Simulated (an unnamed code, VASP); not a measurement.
# K3RuW in VASP and in the unnamed code

```
CELL_PARAMETERS angstrom
5.91469 0.00000 0.00000
0.00000 5.91469 0.00000
0.00000 0.00000 5.75589
ATOMIC_POSITIONS crystal
K 0.50000 0.00000 0.00000
K 0.00000 0.50000 0.00000
K 0.50000 0.50000 0.50000
Ru 0.50000 0.50000 0.00000
W 0.00000 0.00000 0.50000
```

Alike in both runs: functional PBE; k mesh 3 × 3 × 3; occupations gaussian, width 0.2 eV; no spin polarisation.

The unnamed code relaxed the structure, and its values are those at the end. VASP's run is a single point on that final structure, the one shown.

|  | VASP | unnamed code |
| --- | --- | --- |
| version | VASP 6.6.1 | unnamed code |
| potentials or method | VASP PAW PBE potentials, release 64 (K_sv, Ru_pv, W_sv) | scalar-relativistic, plane waves, PAW |
| plane-wave cutoff (eV) | 500 | 420 |
| valence electrons in the cell | 55 | 57 |

|  | VASP | unnamed code | unnamed code less VASP |
| --- | --- | --- | --- |
| gap on the k mesh at the Fermi level (eV) | none | none | - |
| pressure (GPa) | 0.0 | 0.0 | -0.06 |

A gap of «none» marks a metal or a gap that the smearing closes. VASP's potentials hold 55 valence electrons a cell and the unnamed code's 57, so a difference there can come from the potentials and not from the codes.

The k mesh is coarse, so the values compare programs but aren't converged. Spin-orbit coupling is off throughout.

Cost of the runs:

|  | VASP | unnamed code |
| --- | --- | --- |
| wall time | not given | 9.8 s |
| run on | 1 core | 1 thread |
| processor | Intel Xeon 6975P-C (Granite Rapids) | Intel Xeon 6975P-C (Granite Rapids) |
| launch command | `mpirun -np 1 vasp_std > vasp.out` | `dft run input.yaml --threads 1 --pin off --max-ram 2560MiB --backend cpu --events-out ev --progress --plain --runs-dir out` |

Each time is that of a single run on a host shared with other jobs, which can slow it. The unnamed code's time covers its whole relaxation, of 6 steps. The unnamed code was a development build.
